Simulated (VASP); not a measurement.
# WSe2 in VASP: single point with PBEsol+D4

Aim: the single point of WSe2 with PBEsol+D4.

Program: VASP 6.6.1. These are calculated values, not measurements. Logs are shortened: lines on timing, memory, paths and dates and some standing lists are left out, and cuts for length are marked.

### 1 The cell of the first run

The cell holds a slab with vacuum, 3 atoms: a = 3.303 Å, b = 3.303 Å, c = 25.040 Å, α = 90.00°, β = 90.00°, γ = 120.00°.

### 2 Single point, PBEsol+D4

Input file INCAR:

```
SYSTEM = WSe2
ALGO = Normal
DIPOL = 0.5 0.5 0.358
EDIFF = 1E-6
ENCUT = 400
GGA = PS
GGA_COMPAT = .FALSE.
IDIPOL = 3
ISIF = 2
ISMEAR = 0
IVDW = 13
LASPH = .TRUE.
LCHARG = .TRUE.
LDIPOL = .TRUE.
LELF = .TRUE.
LREAL = .FALSE.
LVACPOTAV = .TRUE.
LVHAR = .TRUE.
LWAVE = .FALSE.
NBANDS = 20
NELM = 120
NELMDL = -8
PREC = Accurate
SIGMA = 0.04
```

Input file KPOINTS:

```
k-points
0
G
  12 12 1
  0 0 0
```

Input file POSCAR:

```
WSe2
1.0
    3.3033699307      0.0000000000      0.0000000000
   -1.6516849654      2.8608022781      0.0000000000
    0.0000000000      0.0000000000     25.0400000000
Se W
2 1
Direct
    0.6666666667      0.3333333333      0.2921362299
    0.6666666667      0.3333333333      0.4245221463
    0.3333333333      0.6666666667      0.3583385110
```

Potentials or basis: VASP PAW PBE potentials, release 64 (Se, W_sv).

The run is started by

```sh
cat potpaw_PBE.64/Se/POTCAR potpaw_PBE.64/W_sv/POTCAR > POTCAR
mpirun -np 1 vasp_std > vasp.out
```

OUTCAR:

```text
SYSTEM = WSe2
   EDIFF = 1E-6
   ENCUT = 400
   GGA = PS
   ISIF = 2
   ISMEAR = 0
   IVDW = 13
   LASPH = .TRUE.
   LREAL = .FALSE.
   NELM = 120
   NELMDL = -8
   PREC = Accurate

 ion  position               nearest neighbor table
   1  0.667  0.333  0.292-   3 2.53   3 2.53   3 2.53
   2  0.667  0.333  0.425-   3 2.53   3 2.53   3 2.53
   3  0.333  0.667  0.358-   2 2.53   2 2.53   2 2.53   1 2.53   1 2.53   1 2.53

  LATTYP: Found a hexagonal cell.
 ALAT       =     3.3033699307
 C/A-ratio  =     7.5801380182

  Lattice vectors:

 A1 = (   3.3033699307,   0.0000000000,   0.0000000000)
 A2 = (  -1.6516849654,   2.8608022781,   0.0000000000)
 A3 = (   0.0000000000,   0.0000000000,  25.0400000000)

Analysis of symmetry for initial positions (statically):
=====================================================================
 Subroutine PRICEL returns:
 Original cell was already a primitive cell.

 Routine SETGRP: Setting up the symmetry group for a
 hexagonal supercell.

 Subroutine GETGRP returns: Found  6 space group operations
 (whereof  6 operations were pure point group operations)
 out of a pool of 24 trial point group operations.

The static configuration has the point symmetry C_3v.

Analysis of symmetry for dynamics (positions and initial velocities):
=====================================================================
 Subroutine PRICEL returns:
 Original cell was already a primitive cell.

 Routine SETGRP: Setting up the symmetry group for a
 hexagonal supercell.

 Subroutine GETGRP returns: Found  6 space group operations
 (whereof  6 operations were pure point group operations)
 out of a pool of 24 trial point group operations.

The dynamic configuration has the point symmetry C_3v.

 Subroutine INISYM returns: Found  6 space group operations
 (whereof  6 operations are pure point group operations),
 and found     1 'primitive' translations

----------------------------------------------------------------------------------------

                                     Primitive cell

  volume of cell :     236.6352

  direct lattice vectors                    reciprocal lattice vectors
     3.303369931  0.000000000  0.000000000     0.302721167  0.174776147  0.000000000
    -1.651684965  2.860802278  0.000000000     0.000000000  0.349552294  0.000000000
     0.000000000  0.000000000 25.040000000     0.000000000  0.000000000  0.039936102

  length of vectors
     3.303369931  3.303369931 25.040000000     0.349552294  0.349552294  0.039936102

  position of ions in fractional coordinates (direct lattice)
     0.666666667  0.333333333  0.292136230
     0.666666667  0.333333333  0.424522146
     0.333333333  0.666666667  0.358338511

  ion indices of the primitive-cell ions
   primitive index   ion index
                 1           1
                 2           2
                 3           3

----------------------------------------------------------------------------------------

 KPOINTS: k-points

Automatic generation of k-mesh.
 Grid dimensions read from file:
 generate k-points for:   12   12    1

 Generating k-lattice:

  Cartesian coordinates                     Fractional coordinates (reciprocal lattice)
     0.025226764  0.014564679  0.000000000     0.083333333 -0.000000000  0.000000000
     0.000000000  0.029129358  0.000000000     0.000000000  0.083333333  0.000000000
     0.000000000  0.000000000  0.039936102     0.000000000  0.000000000  1.000000000

  Length of vectors
     0.029129358  0.029129358  0.039936102

  Shift w.r.t. Gamma in fractional coordinates (k-lattice)
     0.000000000  0.000000000  0.000000000

 Subroutine IBZKPT returns following result:
 ===========================================

 Found     19 irreducible k-points:

 Following reciprocal coordinates:
            Coordinates               Weight
  0.000000  0.000000  0.000000      1.000000
  0.083333 -0.000000  0.000000      6.000000
  0.166667 -0.000000  0.000000      6.000000
  0.250000 -0.000000  0.000000      6.000000
  0.333333 -0.000000  0.000000      6.000000
  0.416667  0.000000  0.000000      6.000000
[... 11 lines left out ...]
  0.333333  0.250000  0.000000     12.000000
  0.333333  0.333333  0.000000      2.000000
   k-points           NKPTS =     19   k-points in BZ     NKDIM =     19   number of bands    NBANDS=     20
   number of dos      NEDOS =    301   number of ions     NIONS =      3
   total plane-waves  NPLWV =  96768
   dimension x,y,z NGX =    24 NGY =   24 NGZ =  168
   dimension x,y,z NGXF=    48 NGYF=   48 NGZF=  336
   ions per type =               2   1
   NGX,Y,Z   is equivalent  to a cutoff of  12.08, 12.08, 11.15 a.u.
   NGXF,Y,Z  is equivalent  to a cutoff of  24.16, 24.16, 22.31 a.u.
 SYSTEM =  WSe2
   PREC   = accura    normal or accurate (medium, high low for compatibility)
   ISTART =      0    job   : 0-new  1-cont  2-samecut
   ICHARG =      2    charge: 1-file 2-atom 10-const
   ISPIN  =      1    spin polarized calculation?
   LNONCOLLINEAR =      F non collinear calculations
   LSORBIT =      F    spin-orbit coupling
   LASPH  =      T    aspherical Exc in radial PAW
   ENCUT  =  400.0 eV  29.40 Ry    5.42 a.u.   5.39  5.39 40.83*2*pi/ulx,y,z
   NELM   =    120;   NELMIN=  2; NELMDL= -8     # of ELM steps
   EDIFF  = 0.1E-05   stopping-criterion for ELM
   LREAL  =      F    real-space projection
   EDIFFG = 0.1E-04   stopping-criterion for IOM
   NSW    =      0    number of steps for IOM
   IBRION =     -1    ionic relax: 0-MD 1-quasi-New 2-CG
   NFREE  =      0    steps in history (QN), initial steepest desc. (CG)
   ISIF   =      2    stress and relaxation
   ISYM   =      2    0-nonsym 1-usesym 2-fastsym
   POTIM  = 0.5000    time-step for ionic-motion
   TEBEG  =    0.0;   TEEND  =   0.0 temperature during run
   PSTRESS=    0.0 pullay stress
   NELECT =      26.0000    total number of electrons
   NUPDOWN=      -1.0000    fix difference up-down
   EMIN   =  10.00;   EMAX   =-10.00  energy-range for DOS
   EFERMI =   0.00;   METHOD = LEGACY
   ISMEAR =     0;   SIGMA  =   0.04  broadening in eV -4-tet -1-fermi 0-gaus
   EFERMI_NEDOS =   21; number of points for ismear=-14 and -15
   IALGO  =     38    algorithm
   IMIX   =      4    mixing-type and parameters
     AMIX     =   0.40;   BMIX     =  1.00
     AMIX_MAG =   1.60;   BMIX_MAG =  1.00
  volume/ion in A,a.u.               =      78.88       532.30
  Fermi-wavevector in a.u.,A,eV,Ry     =   0.784102  1.481739  8.365089  0.614817
  Thomas-Fermi vector in A             =   1.888167
   LORBIT       =      0    0 simple, 1 ext, 2 COOP (PROOUT), +10 PAW based schemes
   GGA     = PS    functional components
   LHFCALC =     F    Hartree Fock is set to
   AEXX    =    0.0000 exact exchange contribution
   IVDW    =    13    specifies the selected vdW correction
   LEPSILON=     F    determine dielectric tensor
   LRPA    =     F    only Hartree local field effects (RPA)
 non-spin polarized calculation
 Gauss-broadening in eV      SIGMA  =   0.04
  energy-cutoff  :      400.00
  volume of cell :      236.64
 maximum number of plane-waves:      4353
 NGX is ok and might be reduce to    24
   NGX = 11   NGY = 11   NGZ = 81

 dipolmoment           0.000000      0.000000     -0.000000 electrons x Angstroem

 number of electron      25.9999996 magnetization

 dipolmoment           0.000000      0.000000      0.000023 electrons x Angstroem

 Free energy of the ion-electron system (eV)
  ---------------------------------------------------
  ext. energy  EPLUGINS =         0.00000000
  ---------------------------------------------------
  free energy    TOTEN  =       -23.22625085 eV

  energy without entropy =      -23.22625085  energy(sigma->0) =      -23.22625085

 E-fermi :  -2.1622     XC(G=0):  -3.2048

 val. band max:       -2.3614086167   @ k =   0.3333   0.3333   0.0000
 cond. band min:      -0.8114172547   @ k =   0.3333   0.3333   0.0000
 fundamental gap:      1.5499913620
 Fermi energy:        -2.1621691807

 k-point     1 :       0.0000    0.0000    0.0000
  band No.  band energies     occupation
      1     -76.3314      2.00000
      2     -40.5735      2.00000
      3     -40.4574      2.00000
      4     -40.4574      2.00000
      5     -17.1709      2.00000
      6     -15.8455      2.00000
[... 12 lines left out ...]
     19       2.5401      0.00000
     20       2.8251      0.00000

 k-point     2 :       0.0833   -0.0000    0.0000
  band No.  band energies     occupation
      1     -76.3307      2.00000
      2     -40.5706      2.00000
      3     -40.4727      2.00000
      4     -40.4610      2.00000
      5     -17.0666      2.00000
      6     -15.7949      2.00000
[... 12 lines left out ...]
     19       2.6767      0.00000
     20       3.0417      0.00000

 k-point     3 :       0.1667   -0.0000    0.0000
  band No.  band energies     occupation
      1     -76.3289      2.00000
      2     -40.5626      2.00000
      3     -40.5145      2.00000
      4     -40.4708      2.00000
      5     -16.7679      2.00000
      6     -15.6506      2.00000
[... 12 lines left out ...]
     19       3.0627      0.00000
     20       3.4862      0.00000

 k-point     4 :       0.2500   -0.0000    0.0000
  band No.  band energies     occupation
      1     -76.3264      2.00000
      2     -40.5710      2.00000
      3     -40.5515      2.00000
      4     -40.4841      2.00000
      5     -16.3191      2.00000
      6     -15.4361      2.00000
[... 314 lines left out ...]
 k-point    18 :       0.3333    0.2500    0.0000
  band No.  band energies     occupation
      1     -76.3206      2.00000
      2     -40.6438      2.00000
      3     -40.5755      2.00000
      4     -40.5254      2.00000
      5     -14.9787      2.00000
      6     -14.7998      2.00000
[... 12 lines left out ...]
     19       4.7521      0.00000
     20       6.1087      0.00000

 k-point    19 :       0.3333    0.3333    0.0000
  band No.  band energies     occupation
      1     -76.3203      2.00000
      2     -40.6267      2.00000
      3     -40.6020      2.00000
      4     -40.5239      2.00000
      5     -14.8911      2.00000
      6     -14.7544      2.00000
[... 12 lines left out ...]
     19       4.0780      0.00000
     20       6.3622      0.00000

------------------------ aborting loop because EDIFF is reached ----------------------------------------

  DFT-D4 for vdW energy calculation

  Edisp (eV):   -0.56565

  FORCE on cell =-STRESS in cart. coord.  units (eV):
  Direction    XX          YY          ZZ          XY          YZ          ZX
  --------------------------------------------------------------------------------------
  -------------------------------------------------------------------------------------
  Total      -1.28245    -1.28245     0.18777     0.00000     0.00000    -0.00000
  in kB      -8.68305    -8.68305     1.27133     0.00000     0.00000    -0.00000
  external pressure =       -5.36 kB  Pullay stress =        0.00 kB

 VOLUME and BASIS-vectors are now :
 -----------------------------------------------------------------------------
  energy-cutoff  :      400.00
  volume of cell :      236.64
      direct lattice vectors                 reciprocal lattice vectors
     3.303369931  0.000000000  0.000000000     0.302721167  0.174776147  0.000000000
    -1.651684965  2.860802278  0.000000000     0.000000000  0.349552294  0.000000000
     0.000000000  0.000000000 25.040000000     0.000000000  0.000000000  0.039936102

 POSITION                                       TOTAL-FORCE (eV/Angst)
 -----------------------------------------------------------------------------------
      1.65168      0.95360      7.31509        -0.000000      0.000000     -0.059785
      1.65168      0.95360     10.63003         0.000000     -0.000000      0.066592
     -0.00000      1.90720      8.97280        -0.000000      0.000000     -0.006807
 -----------------------------------------------------------------------------------
    total drift:                                0.000000     -0.000000      0.000232

  FREE ENERGIE OF THE ION-ELECTRON SYSTEM (eV)
  ---------------------------------------------------
  free  energy   TOTEN  =       -23.7918986753 eV

  energy  without entropy=      -23.7918986753  energy(sigma->0) =      -23.79189868

 vacuum level on the upper side and lower side of the slab         2.829         2.829
```

Wall time 2 min (1 thread of AMD EPYC 7R43 (Zen 3), shared host); peak memory 0.28 GiB.

What came out:

```
Free energy                : -23.7919 eV
Largest force              : 0.067 eV/Å
Band gap on the k mesh     : 1.55 eV
Dispersion energy per atom : -0.189 eV
```

Forces on the atoms (eV/Å):
```
Se   0.000  0.000 -0.060
Se   0.000  0.000  0.067
W    0.000  0.000 -0.007
```

Caveat: the PAW data sets were made with another functional, which shifts forces and pressure a little; spin-orbit coupling is left out, which moves the levels of the heavy elements.
